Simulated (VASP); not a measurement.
# MgS in VASP: further runs

The runs below take MgS through single point, relaxation of cell and atoms, with PBE+D3(BJ).

Program: VASP 6.6.1. These are calculated values, not measurements. Logs are shortened: lines on timing, memory, paths and dates and some standing lists are left out, and cuts for length are marked.

## (1) The cell of the first run

The typed cell holds 8 atoms: a = 3.992 Å, b = 3.994 Å, c = 12.923 Å, α = 90.03°, β = 89.98°, γ = 120.06°.

## (2) Single point, PBE+D3(BJ)

INCAR reads:

```
  PREC = Accurate
  ENCUT = 520
  EDIFF = 1E-6
  ISMEAR = 0
  SIGMA = 0.1
  LREAL = F
  LASPH = T
  NELM = 100
  ALGO = Normal
  ISIF = 2
  LWAVE = F
  LCHARG = F
  GGA = PE
  IVDW = 12
  NBANDS = 26
```

KPOINTS reads:

```
regular mesh
0
Gamma
  6 6 1
```

POSCAR reads:

```
MgS
1.0
    3.9917642464     -0.0027494501      0.0007755228
   -1.9982671612      3.4583182543     -0.0011729466
    0.0024922961     -0.0029614957     12.9231994881
Mg S
4 4
Direct
    0.6675955079      0.3336655910      0.0383092896
    0.0025431054      0.0015209854      0.2873622753
   -0.0018975886      0.0003262726      0.7874094485
    0.3315022482      0.6645414985      0.5381716830
    0.6694534292      0.3346303594      0.2269193049
    0.0007406258      0.0002912627      0.9764148973
   -0.0013452807     -0.0021770961      0.4765263883
    0.3314079528      0.6672011265      0.7268147933
```

Potentials or basis: VASP PAW PBE potentials, release 64 (Mg, S).

Run with:

```bash
> cat potpaw_PBE.64/Mg/POTCAR potpaw_PBE.64/S/POTCAR > POTCAR
> mpirun -np 1 vasp_std > vasp.out
```

OUTCAR:

```text
PREC = Accurate
   ENCUT = 520
   EDIFF = 1E-6
   ISMEAR = 0
   LREAL = F
   LASPH = T
   NELM = 100
   ISIF = 2
   GGA = PE
   IVDW = 12
 IVDW          = 12

 ion  position               nearest neighbor table
   1  0.668  0.334  0.038-   5 2.44   6 2.44   6 2.44   6 2.44
   2  0.003  0.002  0.287-   5 2.43   5 2.43   5 2.43   7 2.44
   3  0.998  0.000  0.787-   8 2.43   8 2.43   8 2.44   6 2.44
   4  0.332  0.665  0.538-   8 2.44   7 2.44   7 2.44   7 2.44
   5  0.669  0.335  0.227-   2 2.43   2 2.43   2 2.43   1 2.44
   6  0.001  0.000  0.976-   1 2.44   1 2.44   1 2.44   3 2.44
   7  0.999  0.998  0.477-   4 2.44   4 2.44   4 2.44   2 2.44
   8  0.331  0.667  0.727-   3 2.43   3 2.43   3 2.44   4 2.44

  LATTYP: Found a triclinic cell.
 ALAT       =     3.9893591650
 B/A-ratio  =     1.7330825820
 C/A-ratio  =     3.3900622307
 COS(alpha) =     0.0000291956
 COS(beta)  =     0.1475080290
 COS(gamma) =     0.8658514998

  Lattice vectors:

 A1 = (  -1.9934970852,  -3.4555688042,   0.0003974238)
 A2 = (   0.0047700760,  -6.9138870585,   0.0015703704)
 A3 = (  -3.9892719503,  -0.0002120456,  12.9224239653)

Analysis of symmetry for initial positions (statically):
=====================================================================
 Subroutine PRICEL returns:
 Original cell was already a primitive cell.

 Routine SETGRP: Setting up the symmetry group for a
 triclinic supercell.

 Subroutine GETGRP returns: Found  1 space group operations
 (whereof  1 operations were pure point group operations)
 out of a pool of  2 trial point group operations.

The static configuration has the point symmetry C_1 .

Analysis of symmetry for dynamics (positions and initial velocities):
=====================================================================
 Subroutine PRICEL returns:
 Original cell was already a primitive cell.

 Routine SETGRP: Setting up the symmetry group for a
 triclinic supercell.

 Subroutine GETGRP returns: Found  1 space group operations
 (whereof  1 operations were pure point group operations)
 out of a pool of  2 trial point group operations.

The dynamic configuration has the point symmetry C_1 .

 Subroutine INISYM returns: Found  1 space group operations
 (whereof  1 operations are pure point group operations),
 and found     1 'primitive' translations

----------------------------------------------------------------------------------------

                                     Primitive cell

  volume of cell :     178.3311

  direct lattice vectors                    reciprocal lattice vectors
     3.991764246 -0.002749450  0.000775523     0.250615541  0.144809341 -0.000015148
    -1.998267161  3.458318254 -0.001172947     0.000199233  0.289273029  0.000066252
     0.002492296 -0.002961496 12.923199488    -0.000015021  0.000017565  0.077380225

  length of vectors
     3.991765269  3.994125458 12.923200068     0.289444114  0.289273106  0.077380229

  position of ions in fractional coordinates (direct lattice)
     0.667595508  0.333665591  0.038309290
     0.002543105  0.001520985  0.287362275
     0.998102411  0.000326273  0.787409449
     0.331502248  0.664541499  0.538171683
     0.669453429  0.334630359  0.226919305
     0.000740626  0.000291263  0.976414897
     0.998654719  0.997822904  0.476526388
     0.331407953  0.667201126  0.726814793

  ion indices of the primitive-cell ions
   primitive index   ion index
                 1           1
                 2           2
                 3           3
                 4           4
                 5           5
                 6           6
                 7           7
                 8           8

----------------------------------------------------------------------------------------

 KPOINTS: regular mesh

Automatic generation of k-mesh.
 Grid dimensions read from file:
 generate k-points for:    6    6    1

 Generating k-lattice:

  Cartesian coordinates                     Fractional coordinates (reciprocal lattice)
     0.041769257  0.024134890 -0.000002525     0.166666667  0.000000000 -0.000000000
     0.000033205  0.048212172  0.000011042    -0.000000000  0.166666667  0.000000000
    -0.000015021  0.000017565  0.077380225    -0.000000000  0.000000000  1.000000000

  Length of vectors
     0.048240686  0.048212184  0.077380229

  Shift w.r.t. Gamma in fractional coordinates (k-lattice)
     0.000000000  0.000000000  0.000000000

 Subroutine IBZKPT returns following result:
 ===========================================

 Found     20 irreducible k-points:

 Following reciprocal coordinates:
            Coordinates               Weight
  0.000000  0.000000  0.000000      1.000000
  0.166667 -0.000000  0.000000      2.000000
  0.333333 -0.000000  0.000000      2.000000
  0.500000 -0.000000 -0.000000      1.000000
  0.000000  0.166667 -0.000000      2.000000
  0.166667  0.166667 -0.000000      2.000000
[... 12 lines left out ...]
  0.333333  0.500000 -0.000000      2.000000
  0.500000  0.500000 -0.000000      1.000000
   k-points           NKPTS =     20   k-points in BZ     NKDIM =     20   number of bands    NBANDS=     26
   number of dos      NEDOS =    301   number of ions     NIONS =      8
   total plane-waves  NPLWV =  86400
   dimension x,y,z NGX =    30 NGY =   30 NGZ =   96
   dimension x,y,z NGXF=    60 NGYF=   60 NGZF=  192
   ions per type =               4   4
   NGX,Y,Z   is equivalent  to a cutoff of  12.49, 12.49, 12.35 a.u.
   NGXF,Y,Z  is equivalent  to a cutoff of  24.99, 24.97, 24.70 a.u.
 SYSTEM =  unknown system
   PREC   = accura    normal or accurate (medium, high low for compatibility)
   ISTART =      0    job   : 0-new  1-cont  2-samecut
   ICHARG =      2    charge: 1-file 2-atom 10-const
   ISPIN  =      1    spin polarized calculation?
   LNONCOLLINEAR =      F non collinear calculations
   LSORBIT =      F    spin-orbit coupling
   LASPH  =      T    aspherical Exc in radial PAW
   ENCUT  =  520.0 eV  38.22 Ry    6.18 a.u.   7.42  7.43 24.03*2*pi/ulx,y,z
   NELM   =    100;   NELMIN=  2; NELMDL= -5     # of ELM steps
   EDIFF  = 0.1E-05   stopping-criterion for ELM
   LREAL  =      F    real-space projection
   EDIFFG = 0.1E-04   stopping-criterion for IOM
   NSW    =      0    number of steps for IOM
   IBRION =     -1    ionic relax: 0-MD 1-quasi-New 2-CG
   NFREE  =      0    steps in history (QN), initial steepest desc. (CG)
   ISIF   =      2    stress and relaxation
   ISYM   =      2    0-nonsym 1-usesym 2-fastsym
   POTIM  = 0.5000    time-step for ionic-motion
   TEBEG  =    0.0;   TEEND  =   0.0 temperature during run
   PSTRESS=    0.0 pullay stress
   NELECT =      32.0000    total number of electrons
   NUPDOWN=      -1.0000    fix difference up-down
   EMIN   =  10.00;   EMAX   =-10.00  energy-range for DOS
   EFERMI =   0.00;   METHOD = LEGACY
   ISMEAR =     0;   SIGMA  =   0.10  broadening in eV -4-tet -1-fermi 0-gaus
   EFERMI_NEDOS =   21; number of points for ismear=-14 and -15
   IALGO  =     38    algorithm
   IMIX   =      4    mixing-type and parameters
     AMIX     =   0.40;   BMIX     =  1.00
     AMIX_MAG =   1.60;   BMIX_MAG =  1.00
  volume/ion in A,a.u.               =      22.29       150.43
  Fermi-wavevector in a.u.,A,eV,Ry     =   0.923384  1.744943 11.600853  0.852639
  Thomas-Fermi vector in A             =   2.049015
   LORBIT       =      0    0 simple, 1 ext, 2 COOP (PROOUT), +10 PAW based schemes
   GGA     = PE    functional components
   LHFCALC =     F    Hartree Fock is set to
   AEXX    =    0.0000 exact exchange contribution
   IVDW    =    12    specifies the selected vdW correction
   LEPSILON=     F    determine dielectric tensor
   LRPA    =     F    only Hartree local field effects (RPA)
 non-spin polarized calculation
 Gauss-broadening in eV      SIGMA  =   0.10
  energy-cutoff  :      520.00
  volume of cell :      178.33
 maximum number of plane-waves:      4830
 NGX is ok and might be reduce to    30
   NGX = 15   NGY = 15   NGZ = 49

 number of electron      32.0000008 magnetization

 Free energy of the ion-electron system (eV)
  ---------------------------------------------------
  ext. energy  EPLUGINS =         0.00000000
  ---------------------------------------------------
  free energy    TOTEN  =       -33.87557526 eV

  energy without entropy =      -33.87557526  energy(sigma->0) =      -33.87557526

 E-fermi :   1.6718     XC(G=0):  -8.4522

 val. band max:        1.2222177286   @ k =   0.0000   0.0000   0.0000
 cond. band min:       4.7682128975   @ k =   0.0000   0.0000   0.0000
 fundamental gap:      3.5459951688
 Fermi energy:         1.6718435362

 k-point     1 :       0.0000    0.0000    0.0000
  band No.  band energies     occupation
      1     -10.1554      2.00000
      2      -9.8262      2.00000
      3      -9.8183      2.00000
      4      -9.4291      2.00000
      5      -1.9995      2.00000
      6      -0.6953      2.00000
[... 18 lines left out ...]
     25       8.9758      0.00000
     26       9.0860      0.00000

 k-point     2 :       0.1667   -0.0000    0.0000
  band No.  band energies     occupation
      1     -10.0162      2.00000
      2      -9.7148      2.00000
      3      -9.7072      2.00000
      4      -9.3584      2.00000
      5      -1.7815      2.00000
      6      -0.8162      2.00000
[... 18 lines left out ...]
     25       8.7837      0.00000
     26       9.4470      0.00000

 k-point     3 :       0.3333   -0.0000    0.0000
  band No.  band energies     occupation
      1      -9.6849      2.00000
      2      -9.4724      2.00000
      3      -9.4655      2.00000
      4      -9.2356      2.00000
      5      -1.5381      2.00000
      6      -1.4562      2.00000
[... 456 lines left out ...]
 k-point    19 :       0.3333    0.5000   -0.0000
  band No.  band energies     occupation
      1      -9.4682      2.00000
      2      -9.3438      2.00000
      3      -9.3365      2.00000
      4      -9.2111      2.00000
      5      -1.7271      2.00000
      6      -1.5981      2.00000
[... 18 lines left out ...]
     25       8.9795      0.00000
     26       9.1142      0.00000

 k-point    20 :       0.5000    0.5000   -0.0000
  band No.  band energies     occupation
      1      -9.4552      2.00000
      2      -9.3443      2.00000
      3      -9.3344      2.00000
      4      -9.2194      2.00000
      5      -1.9792      2.00000
      6      -1.8337      2.00000
[... 18 lines left out ...]
     25       8.8356      0.00000
     26       9.7409      0.00000

------------------------ aborting loop because EDIFF is reached ----------------------------------------

 Edisp (eV)   -2.20562

 E8    (eV) :    -0.8859

  FORCE on cell =-STRESS in cart. coord.  units (eV):
  Direction    XX          YY          ZZ          XY          YZ          ZX
  --------------------------------------------------------------------------------------
  -------------------------------------------------------------------------------------
  Total      -0.21350    -0.22474    -0.23528     0.01930     0.01053    -0.00229
  in kB      -1.91819    -2.01911    -2.11378     0.17337     0.09457    -0.02055
  external pressure =       -2.02 kB  Pullay stress =        0.00 kB

 VOLUME and BASIS-vectors are now :
 -----------------------------------------------------------------------------
  energy-cutoff  :      520.00
  volume of cell :      178.33
      direct lattice vectors                 reciprocal lattice vectors
     3.991764246 -0.002749450  0.000775523     0.250615541  0.144809341 -0.000015148
    -1.998267161  3.458318254 -0.001172947     0.000199233  0.289273029  0.000066252
     0.002492296 -0.002961496 12.923199488    -0.000015021  0.000017565  0.077380225

 POSITION                                       TOTAL-FORCE (eV/Angst)
 -----------------------------------------------------------------------------------
      1.99823      1.15197      0.49520         0.003675      0.001510     -0.004064
      0.00783      0.00440      3.71364        -0.003459     -0.005665      0.015616
      3.98550     -0.00395     10.17662         0.006109      0.005858     -0.002729
     -0.00331      2.29569      6.95438         0.001194      0.002556      0.010877
      2.00418      1.15475      2.93265        -0.001341      0.000036     -0.009517
      0.00481     -0.00189     12.61840        -0.005453     -0.000733      0.009062
      1.99367      3.44663      6.15785        -0.000354      0.005361     -0.015265
     -0.00853      2.30433      9.39225        -0.000371     -0.008924     -0.003979
 -----------------------------------------------------------------------------------
    total drift:                               -0.000030      0.000037      0.001147

  FREE ENERGIE OF THE ION-ELECTRON SYSTEM (eV)
  ---------------------------------------------------
  free  energy   TOTEN  =       -36.0811929669 eV

  energy  without entropy=      -36.0811929669  energy(sigma->0) =      -36.08119297
```

Wall time 2.8 min (1 thread of Intel Xeon 8259CL, shared host); peak memory 0.31 GiB.

Results:

| Property | Result |
| --- | --- |
| Free energy | -36.0812 eV |
| Pressure | -0.2 GPa |
| Largest force | 0.017 eV/Å |
| Band gap on the k mesh | 3.55 eV |
| Dispersion energy per atom | -0.276 eV |

Forces in eV/Å, atoms in the order of the input:
```
Mg   0.004  0.002 -0.004
Mg  -0.003 -0.006  0.016
Mg   0.006  0.006 -0.003
Mg   0.001  0.003  0.011
S   -0.001  0.000 -0.010
S   -0.005 -0.001  0.009
S    0.000  0.005 -0.015
S    0.000 -0.009 -0.004
```

Caveat: the k points lie up to 0.49 Å⁻¹ apart.

## (3) Relaxation of cell and atoms, PBE+D3(BJ)

INCAR reads:

```
SYSTEM = MgS
  PREC = Accurate
  ENCUT = 600
  EDIFF = 1E-6
  ISMEAR = 0
  SIGMA = 0.02
  LREAL = .FALSE.
  LASPH = .TRUE.
  NELM = 80
  ALGO = Normal
  ISIF = 3
  LWAVE = .FALSE.
  LCHARG = .FALSE.
  GGA = PE
  IVDW = 12
  IBRION = 2
  NSW = 100
  EDIFFG = -0.01
```

KPOINTS reads:

```
Automatic mesh
0
G
  6 6 2
  0 0 0
```

POSCAR reads:

```
MgS
1.0
    3.9912606827      0.0000000000      0.0000000000
   -1.9956303413      3.4565331443      0.0000000000
    0.0000000000      0.0000000000     12.9118540139
Mg S
4 4
Direct
    0.6666666667      0.3333333333      0.0382491724
    0.0000000000      0.0000000000      0.2873297322
    0.0000000000      0.0000000000      0.7873297322
    0.3333333333      0.6666666667      0.5382491724
    0.6666666667      0.3333333333      0.2268815989
    0.0000000000      0.0000000000      0.9765035366
    0.0000000000      0.0000000000      0.4765035366
    0.3333333333      0.6666666667      0.7268815989
```

Potentials or basis: VASP PAW PBE potentials, release 64 (Mg, S).

Run with:

```bash
> cat potpaw_PBE.64/Mg/POTCAR potpaw_PBE.64/S/POTCAR > POTCAR
> mpirun -np 1 vasp_std > vasp.out
```

It took 2.7 min on 1 thread of Intel Xeon 8259CL, shared host; peak memory 0.37 GiB.

The run converged. Its results:

* Free energy: -36.0935 eV
* Relaxed volume: 22.21 Å³/atom
* Relaxed cell: a = 3.988 Å, b = 3.988 Å, c = 12.901 Å, α = 90.00°, β = 90.00°, γ = 120.00°
* Space group after relaxing (to 0.1 Å): P6_3mc (No. 186)
* Energy gained by relaxing: 0.0 meV/atom
* Ionic steps: 2
* Pressure after relaxing: 0.0 GPa
* Band gap on the k mesh: 3.56 eV
* Dispersion energy per atom: -0.277 eV

The path:
```tsv
step	energy change (eV)	largest force (eV/Å)	pressure (GPa)	volume (Å³)
1	0.0000	0.0023	-0.13	178.13
2	-0.0002	0.0016	0.04	177.65
```

Final structure:
```cif
data_structure
_symmetry_space_group_name_H-M 'P 1'
_symmetry_Int_Tables_number 1
_cell_length_a 3.9875
_cell_length_b 3.9875
_cell_length_c 12.9010
_cell_angle_alpha 90.000
_cell_angle_beta 90.000
_cell_angle_gamma 120.000
_cell_volume 177.65
loop_
_atom_site_label
_atom_site_type_symbol
_atom_site_fract_x
_atom_site_fract_y
_atom_site_fract_z
_atom_site_occupancy
Mg1 Mg 0.66667 0.33333 0.03824 1
Mg2 Mg 0.00000 0.00000 0.28733 1
Mg3 Mg 0.00000 0.00000 0.78733 1
Mg4 Mg 0.33333 0.66667 0.53824 1
S1 S 0.66667 0.33333 0.22688 1
S2 S 0.00000 0.00000 0.97651 1
S3 S 0.00000 0.00000 0.47651 1
S4 S 0.33333 0.66667 0.72688 1
```

Levels at points of the mesh, in eV from the valence-band top:
| k point | band 14 | band 15 | band 16 | band 17 | band 18 | band 19 |
| --- | --- | --- | --- | --- | --- | --- |
| (0.00, 0.00, 0.00) | -0.06 | -0.06 | 0.00 | 3.56 | 4.97 | 5.00 |
| (0.50, 0.00, 0.00) | -0.76 | -0.48 | -0.39 | 4.16 | 4.40 | 5.34 |
| (0.00, 0.00, 0.50) | -0.12 | -0.12 | -0.12 | 4.24 | 4.24 | 5.10 |
| (0.50, 0.00, 0.50) | -0.77 | -0.52 | -0.52 | 4.50 | 4.50 | 5.26 |
